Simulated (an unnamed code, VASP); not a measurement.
## Zr4Cl: VASP beside the unnamed code

```
CELL_PARAMETERS angstrom
5.16430 0.00000 0.00000
-2.58215 4.47242 0.00000
0.00000 0.00000 5.69007
ATOMIC_POSITIONS crystal
Zr 0.33333 0.66667 0.50000
Zr 0.66667 0.33333 0.50000
Zr 0.33333 0.66667 0.00000
Zr 0.66667 0.33333 0.00000
Cl 0.00000 0.00000 0.00000
```

Alike in both runs: functional PBE; k mesh 12 × 12 × 8; occupations gaussian, width 0.1 eV; no spin polarisation.

The unnamed code relaxed the structure, and its values are those at the end. VASP's run is a single point on that final structure, the one shown.

|  | VASP | unnamed code |
| --- | --- | --- |
| version | VASP 6.6.1 | unnamed code |
| potentials or method | VASP PAW PBE potentials, release 64 (Zr_sv, Cl) | scalar-relativistic, plane waves, PAW |
| plane-wave cutoff (eV) | 520 | 420 |
| valence electrons in the cell | 55 | 55 |

|  | VASP | unnamed code | unnamed code less VASP |
| --- | --- | --- | --- |
| gap on the k mesh at the Fermi level (eV) | none | none | - |
| pressure (GPa) | 0.0 | 0.0 | -0.03 |

A gap of «none» marks a metal or a gap that the smearing closes.

How long it took:

- unnamed code: 63 s of wall time on 1 thread of an Intel Xeon Platinum 8488C (Sapphire Rapids), started by `dft run input.yaml --threads 1 --pin off --max-ram 2560MiB --backend cpu --events-out ev --progress --plain --runs-dir out`.

Each run was timed once on a host shared with other jobs, which can slow it. The unnamed code's time covers its whole relaxation, of 4 steps. The unnamed code was a development build.
